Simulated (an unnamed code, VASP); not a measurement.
## Two plane-wave programs on ZrB

```xyz
2
Lattice="0.0369 2.4517 2.4271 2.4151 0.0409 2.4231 2.4662 2.4990 -0.0103" Properties=species:S:1:pos:R:3 pbc="T T T"
Zr    2.4837    2.5024    2.4497
B    -0.0246   -0.0066   -0.0297
```

Change from the starting cell: all atoms moved at random (sigma 0.1 Å), cell strained at random (1 %).

Alike in both runs: task single point; functional PBE; k mesh 12 × 12 × 12; occupations gaussian, width 0.05 eV; no spin polarisation.

|  | VASP | unnamed code |
| --- | --- | --- |
| version | VASP 6.6.1 | unnamed code |
| potentials or method | VASP PAW PBE potentials, release 64 (Zr_sv, B), cutoff 520 eV | scalar-relativistic, plane waves, PAW |
| valence electrons in the cell | 15 | 15 |

|  | VASP | unnamed code | unnamed code less VASP |
| --- | --- | --- | --- |
| gap on the k mesh at the Fermi level (eV) | none | none | - |
| pressure (GPa) | 3.9 | 3.8 | -0.11 |
| traceless stress, the component that is largest in VASP (GPa) | -2.84 | -2.83 | +0.006 |
| rms of the force components (eV/Å) | 0.337 | 0.336 | -0.0009 |

Atom by atom the forces differ by 0.001 eV/Å (rms over components). A gap of «none» marks a metal or a gap that the smearing closes. With one functional, cell and mesh, what is left measures potentials, basis and numerics.

Cost of the runs:

- unnamed code: 14 s of wall time on 2 threads of an Arm Neoverse V1, started by `dft run input.yaml --threads 2 --pin off --max-ram 2662MiB --backend cpu --events-out ev --progress --plain --runs-dir out`.

Each time is that of a single run on a shared host, so it is rough. A time includes anything else that the run computed. The unnamed code was a development build.
